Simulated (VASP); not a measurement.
Here is a VASP 6.6.1 calculation.

Contents of INCAR:

```
PREC     = Accurate       # precision mode
ENCUT    = 400            # plane-wave cutoff, eV
EDIFF    = 1E-6           # SCF threshold, eV
ISMEAR   = -1             # smearing method
SIGMA    = 0.1            # smearing width, eV
LREAL    = False          # projectors in reciprocal space
LASPH    = True           # aspherical terms in the spheres
NELM     = 120            # most SCF steps
ALGO     = Normal         # electronic algorithm
ISIF     = 2              # what is computed and relaxed
LWAVE    = False          # write WAVECAR
LCHARG   = False          # write CHGCAR
GGA      = PS             # functional
NBANDS   = 26             # bands
GGA_COMPAT= False        
NELMDL   = -8
```

Contents of KPOINTS:

```
Automatic mesh
0
Gamma
  4 4 4
```

Contents of POSCAR:

```
ZnSe
1.0
    0.0000000000      2.8338000000      2.8338000000
    2.8338000000      0.0000000000      2.8338000000
    6.2449502692      6.2449502692     -0.5773502692
Zn Se
2 2
Direct
    0.0000000000      0.0000000000      0.0000000000
    0.0441829944      0.0441829944      0.4337255084
    0.2610457486      0.2610457486      0.1084313771
    0.3052287430      0.3052287430      0.5421568855
```

Potentials or basis: VASP PAW PBE potentials, release 64 (Zn, Se).

The run is started by

```bash
$ cat potpaw_PBE.64/Zn/POTCAR potpaw_PBE.64/Se/POTCAR > POTCAR
$ mpirun -np 1 vasp_std > vasp.out
```

(1) Predict the largest force.

(2) Estimate the band gap on the k mesh.

Answers

(1) 1.053 eV/Å.

(2) 0.42 eV, direct.

Caveat: the k points lie up to 0.47 Å⁻¹ apart; the PAW data sets were made with another functional, which shifts forces and pressure a little.

Timing: the PBEsol single point behind this (4 atoms in its input) took 48 s (wall time) on one MPI rank of AMD EPYC 7R13. The host was shared, so the time is rough.
